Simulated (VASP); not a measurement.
# InPd (Pm-3m) in VASP: single point with PBE

Aim: the single point of InPd with PBE.

Program: VASP 6.6.1. These are calculated values, not measurements. Logs are shortened: lines on timing, memory, paths and dates and some standing lists are left out, and cuts for length are marked.

### Step 1. The cell of the first run

Symmetry: Pm-3m, No. 221, cubic system. Conventional cell: a = 3.107 Å, b = 3.107 Å, c = 3.107 Å, α = 90.00°, β = 90.00°, γ = 90.00°. Within 3.5 Å of In (site symmetry m-3m) lie 8 Pd at 2.69 Å and 6 In at 3.11 Å. Within 3.5 Å of Pd (site symmetry m-3m) lie 8 In at 2.69 Å and 6 Pd at 3.11 Å.

### Step 2. Single point, PBE

INCAR reads:

```
  ALGO = Normal
  EDIFF = 1E-7
  ENCUT = 520
  GGA = PE
  ISIF = 2
  ISMEAR = 0
  LASPH = True
  LCHARG = True
  LELF = True
  LREAL = False
  LVHAR = True
  LWAVE = False
  NBANDS = 18
  NELM = 60
  PREC = Accurate
  SIGMA = 0.1
```

KPOINTS reads:

```
k-points
0
Gamma
  6 6 6
```

POSCAR reads:

```
InPd
1.0
    3.1074595177      0.0000000000      0.0000000000
    0.0000000000      3.1074595177      0.0000000000
    0.0000000000      0.0000000000      3.1074595177
In Pd
1 1
Direct
    0.5000000000      0.5000000000      0.5000000000
    0.0000000000      0.0000000000      0.0000000000
```

Potentials or basis: VASP PAW PBE potentials, release 64 (In_d, Pd).

Started as:

```bash
> cat potpaw_PBE.64/In_d/POTCAR potpaw_PBE.64/Pd/POTCAR > POTCAR
> mpirun -np 1 vasp_std > vasp.out
```

OUTCAR:

```text
EDIFF = 1E-7
   ENCUT = 520
   GGA = PE
   ISIF = 2
   ISMEAR = 0
   LASPH = True
   LREAL = False
   NELM = 60
   PREC = Accurate

 ion  position               nearest neighbor table
   1  0.500  0.500  0.500-   2 2.69   2 2.69   2 2.69   2 2.69   2 2.69   2 2.69   2 2.69   2 2.69

   2  0.000  0.000  0.000-   1 2.69   1 2.69   1 2.69   1 2.69   1 2.69   1 2.69   1 2.69   1 2.69

  LATTYP: Found a simple cubic cell.
 ALAT       =     3.1074595177

  Lattice vectors:

 A1 = (   3.1074595177,   0.0000000000,   0.0000000000)
 A2 = (   0.0000000000,   3.1074595177,   0.0000000000)
 A3 = (   0.0000000000,   0.0000000000,   3.1074595177)

Analysis of symmetry for initial positions (statically):
=====================================================================
 Subroutine PRICEL returns:
 Original cell was already a primitive cell.

 Routine SETGRP: Setting up the symmetry group for a
 simple cubic supercell.

 Subroutine GETGRP returns: Found 48 space group operations
 (whereof 48 operations were pure point group operations)
 out of a pool of 48 trial point group operations.

The static configuration has the point symmetry O_h .

Analysis of symmetry for dynamics (positions and initial velocities):
=====================================================================
 Subroutine PRICEL returns:
 Original cell was already a primitive cell.

 Routine SETGRP: Setting up the symmetry group for a
 simple cubic supercell.

 Subroutine GETGRP returns: Found 48 space group operations
 (whereof 48 operations were pure point group operations)
 out of a pool of 48 trial point group operations.

The dynamic configuration has the point symmetry O_h .

 Subroutine INISYM returns: Found 48 space group operations
 (whereof 48 operations are pure point group operations),
 and found     1 'primitive' translations

----------------------------------------------------------------------------------------

                                     Primitive cell

  volume of cell :      30.0066

  direct lattice vectors                    reciprocal lattice vectors
     3.107459518  0.000000000  0.000000000     0.321806284  0.000000000  0.000000000
     0.000000000  3.107459518  0.000000000     0.000000000  0.321806284  0.000000000
     0.000000000  0.000000000  3.107459518     0.000000000  0.000000000  0.321806284

  length of vectors
     3.107459518  3.107459518  3.107459518     0.321806284  0.321806284  0.321806284

  position of ions in fractional coordinates (direct lattice)
     0.500000000  0.500000000  0.500000000
     0.000000000  0.000000000  0.000000000

  ion indices of the primitive-cell ions
   primitive index   ion index
                 1           1
                 2           2

----------------------------------------------------------------------------------------

 KPOINTS: k-points

Automatic generation of k-mesh.
 Grid dimensions read from file:
 generate k-points for:    6    6    6

 Generating k-lattice:

  Cartesian coordinates                     Fractional coordinates (reciprocal lattice)
     0.053634381  0.000000000  0.000000000     0.166666667  0.000000000  0.000000000
     0.000000000  0.053634381  0.000000000     0.000000000  0.166666667  0.000000000
     0.000000000  0.000000000  0.053634381     0.000000000  0.000000000  0.166666667

  Length of vectors
     0.053634381  0.053634381  0.053634381

  Shift w.r.t. Gamma in fractional coordinates (k-lattice)
     0.000000000  0.000000000  0.000000000

 Subroutine IBZKPT returns following result:
 ===========================================

 Found     20 irreducible k-points:

 Following reciprocal coordinates:
            Coordinates               Weight
  0.000000  0.000000  0.000000      1.000000
  0.166667  0.000000  0.000000      6.000000
  0.333333  0.000000  0.000000      6.000000
  0.500000  0.000000  0.000000      3.000000
  0.166667  0.166667  0.000000     12.000000
  0.333333  0.166667  0.000000     24.000000
[... 12 lines left out ...]
  0.500000  0.500000  0.333333      6.000000
  0.500000  0.500000  0.500000      1.000000
   k-points           NKPTS =     20   k-points in BZ     NKDIM =     20   number of bands    NBANDS=     18
   number of dos      NEDOS =    301   number of ions     NIONS =      2
   total plane-waves  NPLWV =  13824
   dimension x,y,z NGX =    24 NGY =   24 NGZ =   24
   dimension x,y,z NGXF=    48 NGYF=   48 NGZF=   48
   ions per type =               1   1
   NGX,Y,Z   is equivalent  to a cutoff of  12.84, 12.84, 12.84 a.u.
   NGXF,Y,Z  is equivalent  to a cutoff of  25.68, 25.68, 25.68 a.u.
 SYSTEM =  unknown system
   PREC   = accura    normal or accurate (medium, high low for compatibility)
   ISTART =      0    job   : 0-new  1-cont  2-samecut
   ICHARG =      2    charge: 1-file 2-atom 10-const
   ISPIN  =      1    spin polarized calculation?
   LNONCOLLINEAR =      F non collinear calculations
   LSORBIT =      F    spin-orbit coupling
   LASPH  =      T    aspherical Exc in radial PAW
   ENCUT  =  520.0 eV  38.22 Ry    6.18 a.u.   5.78  5.78  5.78*2*pi/ulx,y,z
   NELM   =     60;   NELMIN=  2; NELMDL= -5     # of ELM steps
   EDIFF  = 0.1E-06   stopping-criterion for ELM
   LREAL  =      F    real-space projection
   EDIFFG = 0.1E-05   stopping-criterion for IOM
   NSW    =      0    number of steps for IOM
   IBRION =     -1    ionic relax: 0-MD 1-quasi-New 2-CG
   NFREE  =      0    steps in history (QN), initial steepest desc. (CG)
   ISIF   =      2    stress and relaxation
   ISYM   =      2    0-nonsym 1-usesym 2-fastsym
   POTIM  = 0.5000    time-step for ionic-motion
   TEBEG  =    0.0;   TEEND  =   0.0 temperature during run
   PSTRESS=    0.0 pullay stress
   NELECT =      23.0000    total number of electrons
   NUPDOWN=      -1.0000    fix difference up-down
   EMIN   =  10.00;   EMAX   =-10.00  energy-range for DOS
   EFERMI =   0.00;   METHOD = LEGACY
   ISMEAR =     0;   SIGMA  =   0.10  broadening in eV -4-tet -1-fermi 0-gaus
   EFERMI_NEDOS =   21; number of points for ismear=-14 and -15
   IALGO  =     38    algorithm
   IMIX   =      4    mixing-type and parameters
     AMIX     =   0.40;   BMIX     =  1.00
     AMIX_MAG =   1.60;   BMIX_MAG =  1.00
  volume/ion in A,a.u.               =      15.00       101.25
  Fermi-wavevector in a.u.,A,eV,Ry     =   1.498230  2.831245 30.540924  2.244695
  Thomas-Fermi vector in A             =   2.610016
   LORBIT       =      0    0 simple, 1 ext, 2 COOP (PROOUT), +10 PAW based schemes
   GGA     = PE    functional components
   LHFCALC =     F    Hartree Fock is set to
   AEXX    =    0.0000 exact exchange contribution
   IVDW    =     0    specifies the selected vdW correction
   LEPSILON=     F    determine dielectric tensor
   LRPA    =     F    only Hartree local field effects (RPA)
 non-spin polarized calculation
 Gauss-broadening in eV      SIGMA  =   0.10
  energy-cutoff  :      520.00
  volume of cell :       30.01
 maximum number of plane-waves:       840
 NGX is ok and might be reduce to    24
   NGX = 11   NGY = 11   NGZ = 11

 number of electron      22.9999996 magnetization

 Free energy of the ion-electron system (eV)
  ---------------------------------------------------
  ext. energy  EPLUGINS =         0.00000000
  ---------------------------------------------------
  free energy    TOTEN  =        -8.16403327 eV

  energy without entropy =       -8.16013255  energy(sigma->0) =       -8.16208291

 E-fermi :  13.2503     XC(G=0): -13.1338

 val. band max:       13.1687666388   @ k =   0.5000   0.3333   0.3333
 cond. band min:      13.3083156450   @ k =   0.5000   0.3333   0.3333
 fundamental gap:      0.1395490063
 Fermi energy:        13.2502924756

 k-point     1 :       0.0000    0.0000    0.0000
  band No.  band energies     occupation
      1      -2.3507      2.00000
      2      -2.3507      2.00000
      3      -1.7110      2.00000
      4      -1.7110      2.00000
      5      -1.7110      2.00000
      6       1.6761      2.00000
[... 10 lines left out ...]
     17      24.8345      0.00000
     18      29.3877      0.00000

 k-point     2 :       0.1667    0.0000    0.0000
  band No.  band energies     occupation
      1      -2.3228      2.00000
      2      -2.2181      2.00000
      3      -1.7493      2.00000
      4      -1.7493      2.00000
      5      -1.6963      2.00000
      6       2.1800      2.00000
[... 10 lines left out ...]
     17      27.9343      0.00000
     18      28.8726      0.00000

 k-point     3 :       0.3333    0.0000    0.0000
  band No.  band energies     occupation
      1      -2.2664      2.00000
      2      -1.9560      2.00000
      3      -1.8250      2.00000
      4      -1.8250      2.00000
      5      -1.6665      2.00000
      6       3.6625      2.00000
[... 10 lines left out ...]
     17      28.0130      0.00000
     18      28.0150      0.00000

 k-point     4 :       0.5000    0.0000    0.0000
  band No.  band energies     occupation
      1      -2.2378      2.00000
      2      -1.8624      2.00000
      3      -1.8624      2.00000
      4      -1.8266      2.00000
      5      -1.6516      2.00000
      6       5.8789      2.00000
[... 10 lines left out ...]
     17      24.8926      0.00000
     18      25.2769      0.00000

 k-point     5 :       0.1667    0.1667    0.0000
  band No.  band energies     occupation
      1      -2.2518      2.00000
      2      -2.1314      2.00000
      3      -1.8093      2.00000
      4      -1.7681      2.00000
      5      -1.7190      2.00000
      6       2.6753      2.00000
[... 10 lines left out ...]
     17      27.2228      0.00000
     18      28.9601      0.00000

 k-point     6 :       0.3333    0.1667    0.0000
  band No.  band energies     occupation
      1      -2.1906      2.00000
      2      -1.9221      2.00000
      3      -1.8796      2.00000
      4      -1.8421      2.00000
      5      -1.7271      2.00000
      6       4.0943      2.00000
[... 10 lines left out ...]
     17      27.0153      0.00000
     18      28.3325      0.00000

 k-point     7 :       0.5000    0.1667    0.0000
  band No.  band energies     occupation
      1      -2.1656      2.00000
      2      -1.9758      2.00000
      3      -1.8825      2.00000
      4      -1.7494      2.00000
      5      -1.7271      2.00000
      6       5.8583      2.00000
[... 10 lines left out ...]
     17      25.5134      0.00000
     18      26.6363      0.00000

 k-point     8 :       0.3333    0.3333    0.0000
  band No.  band energies     occupation
      1      -2.1158      2.00000
      2      -2.0975      2.00000
      3      -1.8843      2.00000
      4      -1.8369      2.00000
      5      -1.6543      2.00000
      6       5.1637      2.00000
[... 10 lines left out ...]
     17      26.0114      0.00000
     18      28.1286      0.00000
[... 145 lines left out ...]
     17      25.1214      0.00000
     18      27.3700      0.00000

 k-point    16 :       0.5000    0.5000    0.1667
  band No.  band energies     occupation
      1      -2.2419      2.00000
      2      -1.9889      2.00000
      3      -1.9889      2.00000
      4      -1.9049      2.00000
      5      -1.3889      2.00000
      6       6.2323      2.00000
[... 10 lines left out ...]
     17      23.5110      0.00000
     18      25.7958      0.00000

 k-point    17 :       0.3333    0.3333    0.3333
  band No.  band energies     occupation
      1      -2.0900      2.00000
      2      -2.0223      2.00000
      3      -2.0223      2.00000
      4      -1.6386      2.00000
      5      -1.6386      2.00000
      6       5.9800      2.00000
[... 10 lines left out ...]
     17      21.6809      0.00000
     18      26.5687      0.00000

 k-point    18 :       0.5000    0.3333    0.3333
  band No.  band energies     occupation
      1      -2.1403      2.00000
      2      -2.0670      2.00000
      3      -2.0284      2.00000
      4      -1.6335      2.00000
      5      -1.4788      2.00000
      6       6.5102      2.00000
[... 10 lines left out ...]
     17      22.6547      0.00000
     18      24.4368      0.00000

 k-point    19 :       0.5000    0.5000    0.3333
  band No.  band energies     occupation
      1      -2.1619      2.00000
      2      -2.0787      2.00000
      3      -2.0787      2.00000
      4      -1.5579      2.00000
      5      -1.3823      2.00000
      6       6.7737      2.00000
[... 10 lines left out ...]
     17      20.7795      0.00000
     18      21.8984      0.00000

 k-point    20 :       0.5000    0.5000    0.5000
  band No.  band energies     occupation
      1      -2.1229      2.00000
      2      -2.1229      2.00000
      3      -2.1229      2.00000
      4      -1.3790      2.00000
      5      -1.3790      2.00000
      6       7.1427      2.00000
[... 10 lines left out ...]
     17      18.1665      0.00000
     18      19.6594      0.00000

------------------------ aborting loop because EDIFF is reached ----------------------------------------

  FORCE on cell =-STRESS in cart. coord.  units (eV):
  Direction    XX          YY          ZZ          XY          YZ          ZX
  --------------------------------------------------------------------------------------
  -------------------------------------------------------------------------------------
  Total        6.5850496      6.5850496      6.5850496      0.0000000     -0.0000000      0.0000000
  in kB      351.6035057    351.6035057    351.6035057      0.0000000     -0.0000000      0.0000000
  external PRESSURE =     351.6035057 kB  Pullay stress =       0.0000000 kB

 VOLUME and BASIS-vectors are now :
 -----------------------------------------------------------------------------
  energy-cutoff  :      520.00
  volume of cell :       30.01
      direct lattice vectors                 reciprocal lattice vectors
     3.107459518  0.000000000  0.000000000     0.321806284  0.000000000  0.000000000
     0.000000000  3.107459518  0.000000000     0.000000000  0.321806284  0.000000000
     0.000000000  0.000000000  3.107459518     0.000000000  0.000000000  0.321806284

 POSITION                                       TOTAL-FORCE (eV/Angst)
 -----------------------------------------------------------------------------------
      1.55373      1.55373      1.55373         0.000000      0.000000      0.000000
      0.00000      0.00000      0.00000         0.000000      0.000000      0.000000
 -----------------------------------------------------------------------------------
    total drift:                                0.000000      0.000000     -0.000000

  FREE ENERGIE OF THE ION-ELECTRON SYSTEM (eV)
  ---------------------------------------------------
  free  energy   TOTEN  =        -8.1640332691 eV

  energy  without entropy=       -8.1601325460  energy(sigma->0) =       -8.16208291
```

Run time: 4.2 s. Hardware: 1 thread of Intel Xeon 6975P-C (Granite Rapids), shared host; peak memory 0.14 GiB.

What came out:

```
Free energy : -8.1640 eV
Pressure    : 35.2 GPa
```

Caveat: spin-orbit coupling is left out, which moves the levels of the heavy elements.
